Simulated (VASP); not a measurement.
# TePt (F-43m) in VASP: a series of runs

Aim: see how the results for TePt move with the level of theory and the settings. Levels: PBE, BLYP+D3(BJ). Tasks: single point, relaxation of cell and atoms.

Everything below comes from runs of VASP 6.6.1. Logs are shortened: lines on timing, memory, paths and dates and some standing lists are left out, and cuts for length are marked.

## 1. The cell of the first run

The structure is cubic, space group F-43m (No. 216). The conventional cell has a = 5.746 Å, b = 5.746 Å, c = 5.746 Å, α = 90.00°, β = 90.00°, γ = 90.00°. Te (site symmetry -43m) has 4 Pt at 2.49 Å within 3.3 Å. Pt (site symmetry -43m) has 4 Te at 2.49 Å within 3.3 Å.

## 2. Single point, PBE

Contents of INCAR:

```
PREC = Accurate
ENCUT = 500
EDIFF = 1E-6
ISMEAR = 0
SIGMA = 0.03
LREAL = False
LASPH = True
NELM = 120
ALGO = Normal
ISIF = 2
LWAVE = False
LCHARG = True
GGA = PE
LELF = True
LVHAR = True
NBANDS = 15
GGA_COMPAT = False
```

Contents of KPOINTS:

```
Automatic mesh
0
Gamma
  8 8 8
```

Contents of POSCAR:

```
TePt
1.0
    0.0000000000      2.8730281600      2.8730281600
    2.8730281600      0.0000000000      2.8730281600
    2.8730281600      2.8730281600      0.0000000000
Te Pt
1 1
Direct
    0.7500000000      0.7500000000      0.7500000000
    0.0000000000      0.0000000000      0.0000000000
```

Potentials or basis: VASP PAW PBE potentials, release 64 (Te, Pt).

Run with:

```console
$ cat potpaw_PBE.64/Te/POTCAR potpaw_PBE.64/Pt/POTCAR > POTCAR
$ mpirun -np 1 vasp_std > vasp.out
```

OUTCAR:

```text
PREC = Accurate
   ENCUT = 500
   EDIFF = 1E-6
   ISMEAR = 0
   LREAL = False
   LASPH = True
   NELM = 120
   ISIF = 2
   GGA = PE

 ion  position               nearest neighbor table
   1  0.750  0.750  0.750-   2 2.49   2 2.49   2 2.49   2 2.49
   2  0.000  0.000  0.000-   1 2.49   1 2.49   1 2.49   1 2.49

  LATTYP: Found a face centered cubic cell.
 ALAT       =     5.7460563200

  Lattice vectors:

 A1 = (   0.0000000000,   2.8730281600,   2.8730281600)
 A2 = (   2.8730281600,   0.0000000000,   2.8730281600)
 A3 = (   2.8730281600,   2.8730281600,   0.0000000000)

Analysis of symmetry for initial positions (statically):
=====================================================================
 Subroutine PRICEL returns:
 Original cell was already a primitive cell.

 Routine SETGRP: Setting up the symmetry group for a
 face centered cubic supercell.

 Subroutine GETGRP returns: Found 24 space group operations
 (whereof 24 operations were pure point group operations)
 out of a pool of 48 trial point group operations.

The static configuration has the point symmetry T_d .

Analysis of symmetry for dynamics (positions and initial velocities):
=====================================================================
 Subroutine PRICEL returns:
 Original cell was already a primitive cell.

 Routine SETGRP: Setting up the symmetry group for a
 face centered cubic supercell.

 Subroutine GETGRP returns: Found 24 space group operations
 (whereof 24 operations were pure point group operations)
 out of a pool of 48 trial point group operations.

The dynamic configuration has the point symmetry T_d .

 Subroutine INISYM returns: Found 24 space group operations
 (whereof 24 operations are pure point group operations),
 and found     1 'primitive' translations

----------------------------------------------------------------------------------------

                                     Primitive cell

  volume of cell :      47.4296

  direct lattice vectors                    reciprocal lattice vectors
     0.000000000  2.873028160  2.873028160    -0.174032405  0.174032405  0.174032405
     2.873028160  0.000000000  2.873028160     0.174032405 -0.174032405  0.174032405
     2.873028160  2.873028160  0.000000000     0.174032405  0.174032405 -0.174032405

  length of vectors
     4.063075389  4.063075389  4.063075389     0.301432967  0.301432967  0.301432967

  position of ions in fractional coordinates (direct lattice)
     0.750000000  0.750000000  0.750000000
     0.000000000  0.000000000  0.000000000

  ion indices of the primitive-cell ions
   primitive index   ion index
[... 87 lines left out ...]
   EMIN   =  10.00;   EMAX   =-10.00  energy-range for DOS
   EFERMI =   0.00;   METHOD = LEGACY
   ISMEAR =     0;   SIGMA  =   0.03  broadening in eV -4-tet -1-fermi 0-gaus
   EFERMI_NEDOS =   21; number of points for ismear=-14 and -15
   IALGO  =     38    algorithm
   IMIX   =      4    mixing-type and parameters
     AMIX     =   0.40;   BMIX     =  1.00
     AMIX_MAG =   1.60;   BMIX_MAG =  1.00
  volume/ion in A,a.u.               =      23.71       160.04
  Fermi-wavevector in a.u.,A,eV,Ry     =   1.139633  2.153594 17.670743  1.298763
  Thomas-Fermi vector in A             =   2.276336
   LORBIT       =      0    0 simple, 1 ext, 2 COOP (PROOUT), +10 PAW based schemes
   GGA     = PE    functional components
   LHFCALC =     F    Hartree Fock is set to
   AEXX    =    0.0000 exact exchange contribution
   IVDW    =     0    specifies the selected vdW correction
   LEPSILON=     F    determine dielectric tensor
   LRPA    =     F    only Hartree local field effects (RPA)
 non-spin polarized calculation
 Gauss-broadening in eV      SIGMA  =   0.03
  energy-cutoff  :      500.00
  volume of cell :       47.43
 maximum number of plane-waves:      1243
 NGX is ok and might be reduce to    30
   NGX = 15   NGY = 15   NGZ = 15

 number of electron      15.9999999 magnetization

 Free energy of the ion-electron system (eV)
  ---------------------------------------------------
  ext. energy  EPLUGINS =         0.00000000
  ---------------------------------------------------
  free energy    TOTEN  =        -9.08952963 eV

  energy without entropy =       -9.08896137  energy(sigma->0) =       -9.08924550

 E-fermi :   8.0156     XC(G=0): -10.4917

 val. band max:        7.9875824864   @ k =   0.2500   0.1250   0.0000
 cond. band min:       8.0498135047   @ k =  -0.3750   0.1250   0.0000
 fundamental gap:      0.0622310182
 Fermi energy:         8.0155507758

 k-point     1 :       0.0000    0.0000    0.0000
  band No.  band energies     occupation
      1      -5.7310      2.00000
      2       2.2775      2.00000
      3       2.2775      2.00000
      4       2.2775      2.00000
      5       4.5911      2.00000
      6       4.5911      2.00000
      7      10.4487      0.00000
      8      11.2657      0.00000
      9      11.2657      0.00000
     10      11.2657      0.00000
     11      13.8059      0.00000
     12      13.8059      0.00000
     13      13.8059      0.00000
     14      16.7700      0.00000
[... 401 lines left out ...]
      2       1.8508      2.00000
      3       2.3754      2.00000
      4       2.9529      2.00000
      5       4.4020      2.00000
      6       4.6758      2.00000
      7       5.2435      2.00000
      8       7.2062      2.00000
      9       8.1645      0.00000
     10      12.9811      0.00000
     11      14.2729      0.00000
     12      15.7686      0.00000
     13      17.8287      0.00000
     14      18.6561      0.00000
     15      19.4985      0.00000

 [... further k-points ...]

------------------------ aborting loop because EDIFF is reached ----------------------------------------

  FORCE on cell =-STRESS in cart. coord.  units (eV):
  Direction    XX          YY          ZZ          XY          YZ          ZX
  --------------------------------------------------------------------------------------
  -------------------------------------------------------------------------------------
  Total        5.2796322      5.2796322      5.2796322      0.0000000      0.0000000     -0.0000000
  in kB      178.3465070    178.3465070    178.3465070      0.0000000      0.0000000     -0.0000000
  external PRESSURE =     178.3465070 kB  Pullay stress =       0.0000000 kB

 VOLUME and BASIS-vectors are now :
 -----------------------------------------------------------------------------
  energy-cutoff  :      500.00
  volume of cell :       47.43
      direct lattice vectors                 reciprocal lattice vectors
     0.000000000  2.873028160  2.873028160    -0.174032405  0.174032405  0.174032405
     2.873028160  0.000000000  2.873028160     0.174032405 -0.174032405  0.174032405
     2.873028160  2.873028160  0.000000000     0.174032405  0.174032405 -0.174032405

 POSITION                                       TOTAL-FORCE (eV/Angst)
 -----------------------------------------------------------------------------------
      4.30954      4.30954      4.30954         0.000000      0.000000      0.000000
      0.00000      0.00000      0.00000        -0.000000     -0.000000     -0.000000
 -----------------------------------------------------------------------------------
    total drift:                               -0.000001     -0.000001     -0.000000

  FREE ENERGIE OF THE ION-ELECTRON SYSTEM (eV)
  ---------------------------------------------------
  free  energy   TOTEN  =        -9.0895296275 eV

  energy  without entropy=       -9.0889613707  energy(sigma->0) =       -9.08924550
```

OSZICAR:

```text
N       E                     dE             d eps       ncg     rms          rms(c)
DAV:   1     0.707439959314E+02    0.70744E+02   -0.66473E+03   886   0.890E+02
DAV:   2    -0.718154818356E+01   -0.77926E+02   -0.70986E+02  1045   0.179E+02
DAV:   3    -0.928355565121E+01   -0.21020E+01   -0.20827E+01  1108   0.298E+01
DAV:   4    -0.930845614151E+01   -0.24900E-01   -0.24898E-01  1096   0.347E+00
DAV:   5    -0.930891862510E+01   -0.46248E-03   -0.46248E-03  1164   0.400E-01    0.120E+01
DAV:   6    -0.913874564407E+01    0.17017E+00   -0.45146E-01   947   0.607E+00    0.697E+00
DAV:   7    -0.909765012359E+01    0.41096E-01   -0.37158E-02   926   0.167E+00    0.282E+00
DAV:   8    -0.908944286141E+01    0.82073E-02   -0.16092E-02  1052   0.108E+00    0.243E-01
DAV:   9    -0.908946974803E+01   -0.26887E-04   -0.42549E-04  1126   0.138E-01    0.171E-01
DAV:  10    -0.908952624421E+01   -0.56496E-04   -0.15750E-04   982   0.767E-02    0.278E-02
DAV:  11    -0.908952724922E+01   -0.10050E-05   -0.64330E-06  1143   0.178E-02    0.125E-02
DAV:  12    -0.908952935016E+01   -0.21009E-05   -0.22560E-06   947   0.920E-03    0.772E-03
DAV:  13    -0.908952962752E+01   -0.27735E-06   -0.29552E-07   757   0.344E-03
   1 F= -.90895296E+01 E0= -.90892455E+01  d E =-.568257E-03
```

It took 21 s on 1 thread of Intel Xeon (Emerald Rapids), shared host; peak memory 0.18 GiB.

What came out:

```
Free energy            : -9.0895 eV
Pressure               : 17.8 GPa
Band gap on the k mesh : zero (bands 8 and 9 overlap by 4.82 eV)
```

Levels at points of the mesh, in eV from the Fermi level:
| k point | band 4 | band 5 | band 6 | band 7 | band 8 | band 9 | band 10 | band 11 | band 12 | band 13 |
| --- | --- | --- | --- | --- | --- | --- | --- | --- | --- | --- |
| (0.00, 0.00, 0.00) | -5.74 | -3.42 | -3.42 | 2.43 | 3.25 | 3.25 | 3.25 | 5.79 | 5.79 | 5.79 |
| (0.50, 0.00, 0.00) | -5.39 | -3.31 | -3.31 | -3.05 | 0.95 | 0.95 | 3.28 | 7.22 | 7.22 | 8.28 |
| (0.50, 0.50, 0.00) | -4.54 | -3.36 | -3.14 | -3.01 | -1.57 | -1.57 | 4.51 | 4.53 | 11.27 | 11.59 |

Caveat: the cell stands under pressure; spin-orbit coupling is left out, which moves the levels of the heavy elements.

## 3. Relaxation of cell and atoms, BLYP+D3(BJ)

Contents of INCAR:

```
AGGAC = 1.0
AGGAX = 1.0
ALDAC = 0.0
ALDAX = 1.0
ALGO = Normal
EDIFF = 1E-7
EDIFFG = -0.01
ENCUT = 500
GGA = B5
GGA_COMPAT = False
IBRION = 2
ISIF = 3
ISMEAR = -1
IVDW = 12
LASPH = True
LCHARG = False
LREAL = False
LWAVE = False
NELM = 120
NELMIN = 4
NSW = 60
PREC = Accurate
SIGMA = 0.05
VDW_A1 = 0.4298
VDW_A2 = 4.2359
VDW_S6 = 1.0
VDW_S8 = 2.6996
```

Contents of KPOINTS:

```
k-points
0
Gamma
  8 8 8
```

POSCAR is that of step 2.

Potentials or basis: VASP PAW PBE potentials, release 64 (Te, Pt).

Run with:

```console
$ cat potpaw_PBE.64/Te/POTCAR potpaw_PBE.64/Pt/POTCAR > POTCAR
$ mpirun -np 1 vasp_std > vasp.out
```

Run time: 13 min. Hardware: 1 thread of Intel Xeon 8481C, shared host; peak memory 0.19 GiB.

Results (log left out):

```yaml
Free_energy: -10.2024 eV
Relaxed_volume: 26.82 Å³/atom
Relaxed_cell: a = 4.233 Å, b = 4.233 Å, c = 4.233 Å, α = 60.00°, β = 60.00°, γ = 60.00°
Space_group_after_relaxing_to_0.1_Å: F-43m (No. 216)
Energy_gained_by_relaxing: 135.1 meV/atom
Ionic_steps: 18
Pressure_after_relaxing: 0.0 GPa
Band_gap_on_the_k_mesh: zero (bands 8 and 9 overlap by 3.92 eV)
Dispersion_energy_per_atom: -1.158 eV
```

Step by step:
| step | energy change (eV) | largest force (eV/Å) | pressure (GPa) | volume (Å³) |
| --- | --- | --- | --- | --- |
| 1 | 0.0000 | 0.0000 | 15.78 | 47.43 |
| 2 | 0.2166 | 0.0000 | -10.85 | 65.33 |
| 3 | -0.2695 | 0.0000 | -0.60 | 54.02 |
| 4 | -0.2702 | 0.0000 | -0.12 | 53.73 |
| 5 | -0.2702 | 0.0000 | 0.11 | 53.60 |
| 6 | -0.2702 | 0.0000 | 0.11 | 53.60 |
| 7 | -0.2702 | 0.0000 | 0.10 | 53.61 |
| 8 | -0.2702 | 0.0000 | 0.10 | 53.61 |
| 9 | -0.2702 | 0.0000 | 0.10 | 53.61 |
| 10 | -0.2702 | 0.0000 | 0.10 | 53.61 |
| 11 | -0.2702 | 0.0000 | 0.10 | 53.61 |
| 12 | -0.2702 | 0.0000 | 0.10 | 53.61 |
| 13 | -0.2702 | 0.0000 | 0.10 | 53.61 |
| 14 | -0.2702 | 0.0000 | 0.10 | 53.61 |
| 15 | -0.2702 | 0.0000 | 0.10 | 53.61 |
| 16 | -0.2702 | 0.0000 | 0.09 | 53.62 |
| 17 | -0.2702 | 0.0000 | 0.07 | 53.63 |
| 18 | -0.2702 | 0.0000 | 0.03 | 53.65 |

Final structure:
```yaml
crystal:
  lattice:
    - [0.00000, 2.99345, 2.99345]
    - [2.99345, 0.00000, 2.99345]
    - [2.99345, 2.99345, 0.00000]
  atoms:
    - { symbol: Te, position: [0.75000, 0.75000, 0.75000] }
    - { symbol: Pt, position: [0.00000, 0.00000, 0.00000] }
```

Levels at points of the mesh, in eV from the Fermi level:
```
           k point  band 6  band 7  band 8  band 9  band 10  band 11
(0.00, 0.00, 0.00)   -2.87    1.89    2.65    2.65     2.65     5.76
(0.50, 0.00, 0.00)   -2.78   -2.57    0.83    0.83     2.98     6.98
(0.50, 0.50, 0.00)   -2.63   -2.59   -1.27   -1.27     4.37     4.38
```

Caveat: the dispersion term is far too large for a dense solid, which distorts pressure and volume; the PAW data sets were made with another functional, which shifts forces and pressure a little; spin-orbit coupling is left out, which moves the levels of the heavy elements.

## 4. Single point, BLYP+D3(BJ)

This run uses another cell than the first one, of 26.75 Å³/atom.

Contents of INCAR:

```
AGGAC    = 1.0          
AGGAX    = 1.0          
ALDAC    = 0.0          
ALDAX    = 1.0          
ALGO     = Normal         # electronic algorithm
EDIFF    = 1E-6           # SCF threshold, eV
ENCUT    = 500            # plane-wave cutoff, eV
GGA      = B5             # functional
GGA_COMPAT= F            
ISIF     = 2              # what is computed and relaxed
ISMEAR   = -1             # smearing method
IVDW     = 12             # dispersion correction
LASPH    = T              # aspherical terms in the spheres
LCHARG   = F              # write CHGCAR
LREAL    = F              # projectors in reciprocal space
LWAVE    = F              # write WAVECAR
NBANDS   = 15             # bands
NELM     = 120            # most SCF steps
PREC     = Accurate       # precision mode
SIGMA    = 0.05           # smearing width, eV
VDW_A1   = 0.4298       
VDW_A2   = 4.2359       
VDW_S6   = 1.0          
VDW_S8   = 2.6996
```

KPOINTS is that of step 3.

Contents of POSCAR:

```
TePt
1.0
    0.0000000000      2.9905583911      2.9905583911
    2.9905583911      0.0000000000      2.9905583911
    2.9905583911      2.9905583911      0.0000000000
Te Pt
1 1
Direct
    0.7500000000      0.7500000000      0.7500000000
    0.0000000000      0.0000000000      0.0000000000
```

Run with:

```console
$ cat potpaw_PBE.64/Te/POTCAR potpaw_PBE.64/Pt/POTCAR > POTCAR
$ mpirun -np 1 vasp_std > vasp.out
```

Wall time 24 s (1 thread of Intel Xeon 8481C, shared host); peak memory 0.19 GiB.

The run converged. Its results:

* Free energy: -10.2033 eV
* Pressure: 0.3 GPa
* Band gap on the k mesh: zero (bands 8 and 9 overlap by 3.94 eV)
* Dispersion energy per atom: -1.161 eV

Levels at points of the mesh, in eV from the Fermi level:
| k point | band 4 | band 5 | band 6 | band 7 | band 8 | band 9 | band 10 | band 11 | band 12 | band 13 |
| --- | --- | --- | --- | --- | --- | --- | --- | --- | --- | --- |
| (0.00, 0.00, 0.00) | -4.99 | -2.89 | -2.89 | 1.90 | 2.66 | 2.66 | 2.66 | 5.76 | 5.76 | 5.76 |
| (0.50, 0.00, 0.00) | -4.68 | -2.79 | -2.79 | -2.58 | 0.83 | 0.83 | 2.99 | 6.98 | 6.98 | 8.34 |
| (0.50, 0.50, 0.00) | -3.99 | -2.77 | -2.64 | -2.60 | -1.27 | -1.27 | 4.37 | 4.38 | 10.57 | 11.14 |

Caveat: the dispersion term is far too large for a dense solid, which distorts pressure and volume; the PAW data sets were made with another functional, which shifts forces and pressure a little; spin-orbit coupling is left out, which moves the levels of the heavy elements.

## 5. Overview

| task | level | cell | smearing | gap on the mesh (eV) | pressure (GPa) |
| --- | --- | --- | --- | --- | --- |
| single point | PBE | a = 4.063 Å, angles 60.0°, 2 atoms | gaussian 0.03 eV | none | 17.8 |
| relaxation of cell and atoms | BLYP+D3(BJ) | relaxed from a = 4.063 Å, angles 60.0°, 2 atoms | fermi-dirac 0.05 eV | none | 0.0 |
| single point | BLYP+D3(BJ) | a = 4.229 Å, angles 60.0°, 2 atoms | fermi-dirac 0.05 eV | none | 0.3 |

Alike in all rows: potentials or basis VASP PAW PBE potentials, release 64 (Te, Pt); no spin polarisation; k mesh 8 × 8 × 8; cutoff (eV) 500.

Caveats: spin-orbit coupling is left out, which moves the levels of the heavy elements; the dispersion term is far too large for a dense solid, which distorts pressure and volume (at least some runs); the PAW data sets were made with another functional, which shifts forces and pressure a little (at least some runs); the cell stands under pressure (at least some runs).

Total energies depend on the potentials used, so only differences within one code and one set of settings carry meaning.

The gap in the log of VASP goes by the Fermi energy; the results here count the filled bands.